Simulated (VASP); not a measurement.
Set up this calculation in VASP 6.6.1, as the native input.

| Property | Result |
| --- | --- |
| Task | single point |
| Functional | PBE |
| Potentials or basis | VASP PAW PBE potentials, release 64 (O, La, Si, Ni) |
| Cutoff | 520 eV |
| k mesh | 8 × 8 × 1 |
| Occupations | methfessel-paxton, width 0.1 eV |
| Spin | no spin polarisation |
| Dipole correction | yes |
| Further INCAR settings | ALGO = Normal; EDIFF = 1e-06; NBANDS = 35; NELMDL = -8 |

The structure of La2Si2NiO2 (an interface model) lies in POSCAR:

```
La2Si2NiO2
1.0
    3.9524619128      0.0000000000      0.0000000000
   -1.9762309564      3.4229324240      0.0000000000
    0.0000000000      0.0000000000     19.3104678207
O La Si Ni
2 2 2 1
Direct
    0.3333333333      0.6666666667      0.3163949385
    0.0000000000      0.0000000000      0.4270319187
    0.6666666667      0.3333333333      0.3478581279
    0.3333333333      0.6666666667      0.5078466182
    1.0000000000      0.0000000000      0.6126934623
    0.3333333333      0.6666666667      0.6773638331
    0.6666666667      0.3333333333      0.6426500885
```

One way to write it, as run:

INCAR

```
ALGO     = Normal         # electronic algorithm
DIPOL    = 0.5 0.5 0.505
EDIFF    = 1E-6           # SCF threshold, eV
ENCUT    = 520            # plane-wave cutoff, eV
GGA      = PE             # functional
GGA_COMPAT= F            
IDIPOL   = 3            
ISIF     = 2              # what is computed and relaxed
ISMEAR   = 1              # smearing method
LASPH    = T              # aspherical terms in the spheres
LCHARG   = F              # write CHGCAR
LDIPOL   = T            
LMAXMIX  = 6              # l up to which the mixer works
LREAL    = F              # projectors in reciprocal space
LWAVE    = F              # write WAVECAR
NBANDS   = 35             # bands
NELM     = 200            # most SCF steps
NELMDL   = -8           
PREC     = Accurate       # precision mode
SIGMA    = 0.1            # smearing width, eV
```

KPOINTS

```
k-points
0
Gamma
  8 8 1
```

Potentials or basis: VASP PAW PBE potentials, release 64 (O, La, Si, Ni).

Command:

```bash
$ cat potpaw_PBE.64/O/POTCAR potpaw_PBE.64/La/POTCAR potpaw_PBE.64/Si/POTCAR potpaw_PBE.64/Ni/POTCAR > POTCAR
$ mpirun -np 1 vasp_std > vasp.out
```

Results of the run:

```json
{
  "Largest force": "0.070 eV/Å",
  "Band gap on the k mesh": "zero (bands 26 and 27 overlap by 0.14 eV)"
}
```

Caveat: spin-orbit coupling is left out, which moves the levels of the heavy elements.

Wall time 7.9 min on 1 thread of Intel Xeon 8481C, with other jobs on the host, peak memory 0.44 GiB.
